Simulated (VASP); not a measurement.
# I (Cmce) in VASP: elastic constants with PBEsol

Aim: the elastic constants of I with PBEsol.

All numbers are computed with VASP 6.6.1; they aren't measurements. Logs are shortened: lines on timing, memory, paths and dates and some standing lists are left out, and cuts for length are marked.

## Step 1: The cell of the first run

Symmetry: Cmce, No. 64, orthorhombic system. Conventional cell: a = 7.270 Å, b = 4.790 Å, c = 9.793 Å, α = 90.00°, β = 90.00°, γ = 90.00°. I (site symmetry m) has 3 I at 2.68 to 3.56 Å within 3.6 Å.

## Step 2: Elastic constants, PBEsol

Input file INCAR:

```
SYSTEM = I
PREC = Accurate ; ENCUT = 600
EDIFF = 1E-8 ; ISMEAR = 0
SIGMA = 0.01 ; LREAL = .False.
LASPH = .True. ; NELM = 100
ALGO = Normal ; ISIF = 3
LWAVE = .False. ; LCHARG = .True.
GGA = PS ; NBANDS = 22
IBRION = 6 ; NFREE = 2
POTIM = 0.015 ; NSW = 1
```

Input file KPOINTS:

```
regular mesh
0
Gamma
  5 5 3
  0 0 0
```

Input file POSCAR:

```
I
1.0
    3.6350350000     -2.3950200000      0.0000000000
    3.6350350000      2.3950200000      0.0000000000
    0.0000000000      0.0000000000      9.7934400000
I
4
Direct
    0.6493000000      0.3507000000      0.3844000000
    0.1493000000      0.8507000000      0.1156000000
    0.3507000000      0.6493000000      0.6156000000
    0.8507000000      0.1493000000      0.8844000000
```

Potentials or basis: VASP PAW PBE potentials, release 64 (I).

Started as:

```bash
> cat potpaw_PBE.64/I/POTCAR > POTCAR
> mpirun -np 1 vasp_std > vasp.out
```

OUTCAR:

```text
SYSTEM = I
   PREC = Accurate
   ENCUT = 600
   EDIFF = 1E-8
   ISMEAR = 0
   LREAL = .False.
   LASPH = .True.
   NELM = 100
   ISIF = 3
   GGA = PS
   IBRION = 6
   NFREE = 2
   POTIM = 0.015
   NSW = 1

 ion  position               nearest neighbor table
   1  0.649  0.351  0.384-   3 2.68   2 3.56   2 3.56
   2  0.149  0.851  0.116-   4 2.68   1 3.56   1 3.56
   3  0.351  0.649  0.616-   1 2.68   4 3.56   4 3.56
   4  0.851  0.149  0.884-   2 2.68   3 3.56   3 3.56

  LATTYP: Found a base centered orthorhombic cell.
 ALAT       =     4.7900400000
 B/A-ratio  =     1.5177472422
 C/A-ratio  =     2.0445424255

  Lattice vectors:

 A1 = (  -3.6350350000,  -2.3950200000,   0.0000000000)
 A2 = (   3.6350350000,  -2.3950200000,   0.0000000000)
 A3 = (   0.0000000000,   0.0000000000,   9.7934400000)

Analysis of symmetry for initial positions (statically):
=====================================================================
 Subroutine PRICEL returns:
 Original cell was already a primitive cell.

 Routine SETGRP: Setting up the symmetry group for a
 base centered orthorhombic supercell.

 Subroutine GETGRP returns: Found  8 space group operations
 (whereof  4 operations were pure point group operations)
 out of a pool of  8 trial point group operations.

The static configuration has the point symmetry C_2h.
 The point group associated with its full space group is D_2h.

Analysis of symmetry for dynamics (positions and initial velocities):
=====================================================================
 Subroutine PRICEL returns:
 Original cell was already a primitive cell.

 Routine SETGRP: Setting up the symmetry group for a
 base centered orthorhombic supercell.

 Subroutine GETGRP returns: Found  8 space group operations
 (whereof  4 operations were pure point group operations)
 out of a pool of  8 trial point group operations.

The dynamic configuration has the point symmetry C_2h.
 The point group associated with its full space group is D_2h.

[... 360 lines left out ...]
      6      -0.7806      2.00000
[... 620 lines left out ...]
  FREE ENERGIE OF THE ION-ELECTRON SYSTEM (eV)
  ---------------------------------------------------
  free  energy   TOTEN  =        -6.8384231253 eV

  energy  without entropy=       -6.8384231253  energy(sigma->0) =       -6.83842313

 INTERNAL STRAIN TENSORS FROM STRAINED CELLS
 ============================================

 INTERNAL STRAIN TENSOR FOR ION    1 for displacements in x,y,z  (eV/Angst):
          X           Y           Z          XY          YZ          ZX
  --------------------------------------------------------------------------------
  x     0.00000     0.00000     0.00000     0.19889     0.00000    -0.52716
  y    -0.22921     4.73223    11.60716     0.00002     7.33660     0.00001
  z    -0.40561     7.20666    14.99019     0.00007    10.78707     0.00001

 INTERNAL STRAIN TENSORS FROM DISPLACED ATOMS
 ============================================

 INTERNAL STRAIN TENSOR FOR ION    1 for displacements in x,y,z  (eV/Angst):
          X           Y           Z          XY          YZ          ZX
  --------------------------------------------------------------------------------
  x     0.00000     0.00000     0.00000    -0.12689     0.00000    -0.52161
  y    -0.19754     4.41162    11.60551     0.00000     6.64639     0.00000
  z    -0.39536     7.21044    14.29061     0.00000    10.80068     0.00000

 INTERNAL STRAIN TENSOR FOR ION    4 for displacements in x,y,z  (eV/Angst):
          X           Y           Z          XY          YZ          ZX
  --------------------------------------------------------------------------------
  x     0.00000     0.00000     0.00000     0.12689     0.00000    -0.52161
  y     0.19754    -4.41162   -11.60551     0.00000     6.64639     0.00000
  z    -0.39536     7.21044    14.29061     0.00000   -10.80068     0.00000

 Eigenvectors and eigenvalues of the dynamical matrix
 ----------------------------------------------------

   1 f  =    6.250105 THz    39.270565 2PiTHz  208.481046 cm-1    25.848344 meV
             X         Y         Z           dx          dy          dz
      3.635035 -0.715153  3.764598    -0.000000    0.263062    0.425204
      3.635035  1.679867  1.132122     0.000000   -0.263062    0.425204
      3.635035  0.715153  6.028842     0.000000   -0.263062   -0.425204
      3.635035 -1.679867  8.661318    -0.000000    0.263062   -0.425204
[... 57 lines left out ...]
  10 f  =    0.000000 THz     0.000000 2PiTHz    0.000000 cm-1     0.000000 meV
             X         Y         Z           dx          dy          dz
      3.635035 -0.715153  3.764598     0.500000    0.000000    0.000000
      3.635035  1.679867  1.132122     0.500000    0.000000    0.000000
      3.635035  0.715153  6.028842     0.500000    0.000000    0.000000
      3.635035 -1.679867  8.661318     0.500000    0.000000    0.000000

  11 f/i=    0.000499 THz     0.003138 2PiTHz    0.016658 cm-1     0.002065 meV
             X         Y         Z           dx          dy          dz
      3.635035 -0.715153  3.764598     0.000000   -0.500000   -0.000194
      3.635035  1.679867  1.132122     0.000000   -0.500000    0.000194
      3.635035  0.715153  6.028842     0.000000   -0.500000   -0.000194
      3.635035 -1.679867  8.661318     0.000000   -0.500000    0.000194

  12 f/i=    0.932004 THz     5.855955 2PiTHz   31.088311 cm-1     3.854458 meV
             X         Y         Z           dx          dy          dz
      3.635035 -0.715153  3.764598     0.000000   -0.500000    0.000040
      3.635035  1.679867  1.132122     0.000000    0.500000    0.000040
      3.635035  0.715153  6.028842     0.000000   -0.500000    0.000040
      3.635035 -1.679867  8.661318     0.000000    0.500000    0.000040

--------------------------------------------------------------------------------------------------------

 ELASTIC MODULI CONTR FROM IONIC RELAXATION (kBar)
 Direction    XX          YY          ZZ          XY          YZ          ZX
 --------------------------------------------------------------------------------
 XX          -0.4460      7.8083     14.3223     -0.0000      0.0000     -0.0000
 YY           7.8083   -149.4355   -321.0437      0.0000     -0.0000      0.0000
 ZZ          14.3223   -321.0437   -847.9964      0.0000     -0.0000     -0.0000
 XY          -0.0000      0.0000      0.0000     -3.4729      0.0000      0.0000
 YZ           0.0000     -0.0000     -0.0000      0.0000   -298.0074      0.0000
 ZX          -0.0000      0.0000     -0.0000      0.0000      0.0000    -10.8621
 --------------------------------------------------------------------------------

 TOTAL ELASTIC MODULI (kBar)
 Direction    XX          YY          ZZ          XY          YZ          ZX
 --------------------------------------------------------------------------------
 XX          94.4129     38.6062      0.4861     -0.0000      0.0000     -0.0000
 YY          38.6062     92.4570    110.8414      0.0000     -0.0000      0.0000
 ZZ           0.4861    110.8414    157.9712      0.0000     -0.0000     -0.0000
 XY          -0.0000      0.0000      0.0000     45.3928      0.0000      0.0000
 YZ           0.0000     -0.0000     -0.0000      0.0000    139.8634      0.0000
 ZX          -0.0000      0.0000     -0.0000      0.0000      0.0000     10.0260
 --------------------------------------------------------------------------------
```

OSZICAR:

```text
N       E                     dE             d eps       ncg     rms          rms(c)
DAV:   1     0.161270723753E+03    0.16127E+03   -0.11052E+04   792   0.114E+03
DAV:   2     0.658440352383E+01   -0.15469E+03   -0.14938E+03  1098   0.161E+02
DAV:   3    -0.677897793610E+01   -0.13363E+02   -0.13305E+02  1034   0.541E+01
[... 264 lines left out ...]
DAV:   6    -0.683842307687E+01    0.63546E-06   -0.21642E-06  1308   0.761E-03    0.591E-03
DAV:   7    -0.683842308425E+01   -0.73812E-08   -0.41048E-07  1278   0.355E-03    0.218E-03
DAV:   8    -0.683842311653E+01   -0.32279E-07   -0.10018E-07  1194   0.149E-03    0.738E-04
DAV:   9    -0.683842312722E+01   -0.10690E-07   -0.18161E-08   876   0.746E-04    0.379E-04
DAV:  10    -0.683842312534E+01    0.18792E-08   -0.33904E-09   708   0.332E-04
  19 F= -.68384231E+01 E0= -.68384231E+01  d E =-.241848E-40
```

stdout:

```text
POSCAR found type information on POSCAR I
 POSCAR found :  1 types and       4 ions
 scaLAPACK will be used
 -----------------------------------------------------------------------------
|                                                                             |
|                                                                             |
|     You enforced a specific xc type in the INCAR file but a different       |
|     I HOPE YOU KNOW WHAT YOU ARE DOING!                                     |
[... 36 lines left out ...]
 Finite differences progress:
 bond charge predicted
 Finite differences progress:
 bond charge predicted
 Finite differences progress:
 bond charge predicted
 Finite differences progress:
 bond charge predicted
 Finite differences progress:
 bond charge predicted
 Finite differences progress:
 bond charge predicted
 Finite differences progress:
```

Wall time 33 min (1 thread of Oxide Virtual Turin-like, shared host); peak memory 0.44 GiB.

Results:

- Voigt bulk modulus: 7 GPa
- Highest phonon frequency at Γ: 208 cm⁻¹
- Most unstable mode: 31i cm⁻¹

Phonon frequencies in cm⁻¹ (negative: imaginary):
```
              q point                          frequencies
(0.000, 0.000, 0.000)  -31 0 0 0 19 31 43 45 55 65 196 208
```

Elastic tensor in Voigt notation (GPa, in the Cartesian axes of the cell as first typed):
```
 9  4  0  0  0  0
 4  9 11  0  0  0
 0 11 16  0  0  0
 0  0  0 14  0  0
 0  0  0  0  1  0
 0  0  0  0  0  5
```

Clamped-ion elastic tensor (GPa):
```
  9   3  -1   0   0   0
  3  24  43   0   0   0
 -1  43 101   0   0   0
  0   0   0  44   0   0
  0   0   0   0   2   0
  0   0   0   0   0   5
```

Note on the elastic constants: the pressures along x, y and z are 0.00, −0.42 and 0.67 GPa, from the first "in kB" line of OUTCAR. VASP's IBRION = 6 tables leave the pressure out of the nine constants of the upper-left block (C11, C12, …, C33). This is a convention, and it matters only for a stressed cell: the moduli and the test of stability need the slopes of stress against strain, which include it. So each of those nine had the mean of the pressures along its two axes added, and the others, such as C44, are unchanged. For a stress that isn't hydrostatic this is approximate, and the constants may still be off by about 1.1 GPa. The table in the OUTCAR excerpt is as VASP printed it.

Caveat: some modes are imaginary; the elastic tensor has a negative eigenvalue, so either the cell is unstable as it stands or the mesh is too thin; this functional lacks dispersion, which holds the molecules together, so the pressure and a relaxed volume are unreliable; the PAW data sets were made with another functional, which shifts forces and pressure a little; spin-orbit coupling is left out, which moves the levels of the heavy elements.
